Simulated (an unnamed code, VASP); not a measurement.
# AlV2N3: VASP beside the unnamed code

INCAR

```
PREC = Accurate ; ENCUT = 600
EDIFF = 1E-6 ; ISMEAR = 0
SIGMA = 0.1 ; LREAL = F
LASPH = T ; NELM = 150
ALGO = Normal ; ISIF = 3
LWAVE = F ; LCHARG = F
ISPIN = 2 ; MAGMOM = 0 2 -2 0 0 0
LORBIT = 11 ; LMAXMIX = 4
GGA = PE ; IBRION = 2
NSW = 90 ; EDIFFG = -0.04
```

KPOINTS

```
Automatic mesh
0
Gamma
  6 6 2
```

File POSCAR:

```
AlV2N3
1.0
    3.2704990200      0.0000000000      0.0000000000
   -1.6352495100      2.8323352300      0.0000000000
    0.0000000000      0.0000000000      8.0110538000
Al V N
1 2 3
Direct
    0.0000000000      0.0000000000      0.5000000000
    0.6666666700      0.3333333300      0.8333333300
    0.3333333300      0.6666666700      0.1666666700
    0.3333333300      0.6666666700      0.6666666700
    0.6666666700      0.3333333300      0.3333333300
    0.0000000000      0.0000000000      0.0000000000
```

Input for the unnamed code:

```yaml
crystal:
  lattice:
    - [3.27049902, 0.0, 0.0]
    - [-1.63524951, 2.83233523, 0.0]
    - [0.0, 0.0, 8.0110538]
  atoms:
    - { symbol: Al, position: [0.0, 0.0, 0.5] }
    - { symbol: V, position: [0.66666667, 0.33333333, 0.83333333], spin: 2.0 }
    - { symbol: V, position: [0.33333333, 0.66666667, 0.16666667], spin: -2.0 }
    - { symbol: "N", position: [0.33333333, 0.66666667, 0.66666667] }
    - { symbol: "N", position: [0.66666667, 0.33333333, 0.33333333] }
    - { symbol: "N", position: [0.0, 0.0, 0.0] }
basis:
  ecutwfc: 420
kpoints:
  mp_grid: { grid: [6, 6, 2] }
hamiltonian:
  xc: pbe
scf:
  occupations: { method: gaussian, width: 0.1 }
  lower_state_search: "off"
output:
  forces: true
  stress: true
  eigenvalues: true
  populations: true
magnetization:
  spin_polarized: true
relax:
  adjacent_minimum: "off"
  f_tol: 0.04
  max_steps: 70
  cell: { stress_tol: 0.4 }
```

Alike in both runs: task relaxation of cell and atoms; functional PBE; k mesh 6 × 6 × 2; occupations gaussian, width 0.1 eV; collinear spin.

|  | VASP | unnamed code |
| --- | --- | --- |
| version | VASP 6.6.1 | unnamed code |
| potentials or method | VASP PAW PBE potentials, release 64 (Al, V_sv, N), cutoff 600 eV | scalar-relativistic, plane waves, PAW |
| valence electrons in the cell | 44 | 44 |

```tsv
	VASP	unnamed code	unnamed code less VASP
gap on the k mesh at the Fermi level, each at its own relaxed structure (eV)	none	none	-
net moment per atom (μB)	0.00	0.00	0.000
relaxed volume (Å³/atom)	8.69	8.72	+0.035
relaxed length of the cell vector where the two differ most in proportion (Å)	7.224	7.040	-0.1847
```

A gap of «none» marks a metal or a gap that the smearing closes. The unnamed code's warnings: seeded moment not kept.

The k mesh is coarse, so the values compare programs but aren't converged. Noted on VASP's run: the volume moved by over 15 %.

Run times:

- unnamed code: 178 s of wall time on 1 thread of an Intel Xeon at 2.5 GHz (Skylake/Cascade Lake), started by `dft run input.yaml --threads 1 --pin off --max-ram 2560MiB --backend cpu --events-out ev --progress --plain --runs-dir out`.

Each time is that of a single run on a host shared with other jobs, which can slow it. The unnamed code's time covers its whole relaxation, of 10 steps. The unnamed code was a development build.
